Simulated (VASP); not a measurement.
Al3Ru2: single point with PBEsol

Al3Ru2:

```
CELL_PARAMETERS angstrom
3.07336 0.00000 0.00000
0.00000 3.07336 0.00000
0.42755 0.00000 14.25166
ATOMIC_POSITIONS crystal
Al 0.00000 0.00000 0.00000
Al 0.49895 0.50000 0.30615
Al 0.00105 0.00000 0.19385
Al 0.50000 0.50000 0.50000
Al 0.99895 0.00000 0.80615
Al 0.50105 0.50000 0.69385
Ru 0.50610 0.50000 0.10554
Ru 0.99390 0.00000 0.39446
Ru 0.00610 0.00000 0.60554
Ru 0.49390 0.50000 0.89446
```

This cell differs from its parent crystal: shear of c along a, cell held: +3.0 %, then relaxed in part.

```json
{"Program": "VASP 6.6.1", "Task": "single point", "Functional": "PBEsol", "Potentials or basis": "VASP PAW PBE potentials, release 64 (Al, Ru_pv)", "Cutoff": "520 eV", "k mesh": "12 × 12 × 4", "Occupations": "gaussian, width 0.1 eV", "Spin": "no spin polarisation"}
```

The pressure is 0.2 GPa. The largest force is 0.009 eV/Å and the band gap on the k mesh is zero (bands 37 and 38 overlap by 1.85 eV).

Forces on the atoms (eV/Å):
```
Al   0.000  0.000  0.000
Al   0.006  0.000 -0.006
Al  -0.006  0.000  0.006
Al   0.000  0.000  0.000
Al   0.006  0.000 -0.006
Al  -0.006  0.000  0.006
Ru   0.001  0.000 -0.005
Ru  -0.001  0.000  0.005
Ru   0.001  0.000 -0.005
Ru  -0.001  0.000  0.005
```

Stress tensor (GPa, compression positive):
```
 0.04  0.00 -3.76
 0.00  0.20  0.00
-3.76  0.00  0.40
```

Levels at points of the mesh, in eV from the Fermi level:
| k point | band 34 | band 35 | band 36 | band 37 | band 38 | band 39 | band 40 | band 41 | band 42 | band 43 |
| --- | --- | --- | --- | --- | --- | --- | --- | --- | --- | --- |
| (0.00, 0.00, 0.00) | -0.54 | -0.24 | -0.21 | -0.12 | -0.10 | 2.39 | 3.42 | 4.32 | 4.34 | 4.61 |
| (0.50, 0.00, 0.00) | -1.72 | -1.11 | -1.11 | -0.37 | -0.37 | 1.30 | 1.30 | 1.60 | 1.60 | 4.12 |
| (0.00, 0.50, 0.00) | -1.74 | -1.10 | -1.10 | -0.38 | -0.38 | 1.30 | 1.30 | 1.59 | 1.59 | 4.17 |
| (0.50, 0.50, 0.00) | 0.43 | 0.63 | 0.63 | 1.08 | 1.08 | 1.12 | 1.12 | 2.00 | 2.00 | 2.10 |
| (0.00, 0.00, 0.50) | -0.69 | -0.23 | -0.23 | -0.11 | -0.11 | 2.72 | 2.72 | 4.70 | 4.70 | 4.70 |
| (0.50, 0.00, 0.50) | -1.59 | -1.11 | -1.11 | -0.37 | -0.37 | 1.28 | 1.29 | 1.59 | 1.61 | 3.93 |
| (0.00, 0.50, 0.50) | -1.65 | -1.10 | -1.10 | -0.38 | -0.38 | 1.29 | 1.29 | 1.60 | 1.60 | 4.06 |
| (0.50, 0.50, 0.50) | 0.64 | 1.08 | 1.08 | 1.12 | 1.12 | 1.33 | 1.33 | 1.40 | 1.40 | 1.86 |

Wall time 36 min on 1 thread of Oxide Virtual Turin-like Processor (shared host), peak memory 0.82 GiB.

Caveat: the cell differs from its parent crystal (shear of c along a, cell held: +3.0 %, then relaxed in part); the PAW data sets were made with another functional, which shifts forces and pressure a little.
